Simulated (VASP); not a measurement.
# Ru: relaxation of the atoms with PBE

The system is Ru, a slab with vacuum.

```
Ru
1.0
     2.72074    0.00000    0.00000
    -1.36037    2.35623    0.00000
     0.00000    0.00000   24.59210
Ru
5
Direct
  0.00000 0.00000 0.32531
  0.33333 0.66667 0.41265
  0.00000 0.00000 0.50000
  0.33333 0.66667 0.58735
  0.00000 0.00000 0.67469
```

* Program: VASP 6.6.1
* Task: relaxation of the atoms
* Functional: PBE
* Potentials or basis: VASP PAW PBE potentials, release 64 (Ru_pv)
* Cutoff: 450 eV
* k mesh: 14 × 14 × 1
* Occupations: fermi-dirac, width 0.08 eV
* Spin: no spin polarisation
* Dipole correction: yes
* Further INCAR settings: ALGO = Normal; EDIFF = 1e-07; NELMDL = -8; IBRION = 2; EDIFFG = -0.01; NSW = 60

```json
{
  "Energy gained by relaxing": "11.8 meV/atom",
  "Ionic steps": "9",
  "Band gap on the k mesh": "zero (bands 35 and 36 overlap by 2.39 eV)"
}
```

The path:
| step | energy change (eV) | largest force (eV/Å) | pressure (GPa) |
| --- | --- | --- | --- |
| 1 | 0.0000 | 0.7025 | -3.71 |
| 2 | -0.0530 | 0.1695 | -2.79 |
| 3 | -0.0535 | 0.1113 | -2.68 |
| 4 | -0.0556 | 0.0901 | -2.52 |
| 5 | -0.0590 | 0.0326 | -2.03 |
| 6 | -0.0592 | 0.0159 | -1.90 |
| 7 | -0.0592 | 0.0179 | -1.92 |
| 8 | -0.0592 | 0.0139 | -1.95 |
| 9 | -0.0592 | 0.0018 | -1.93 |

Final structure:
```
Ru
1.0
     2.72074    0.00000    0.00000
    -1.36037    2.35623    0.00000
     0.00000    0.00000   24.59210
Ru
5
Cartesian
  0.0000 0.0000 8.0652
  0.0000 1.5708 10.1324
  0.0000 0.0000 12.2960
  0.0000 1.5708 14.4597
  0.0000 0.0000 16.5269
```

Levels at points of the mesh, in eV from the Fermi level:
```csv
k point,band 32,band 33,band 34,band 35,band 36,band 37
"(0.00, 0.00, 0.00)",-1.92,-1.92,-1.27,-1.00,-1.00,-0.28
"(0.50, 0.00, 0.00)",0.56,0.67,0.89,1.35,1.38,1.50
```

Wall time 15 min on 1 thread of Intel(R) Xeon(R) Platinum 8488C (Sapphire Rapids) (shared host), peak memory 0.3 GiB.
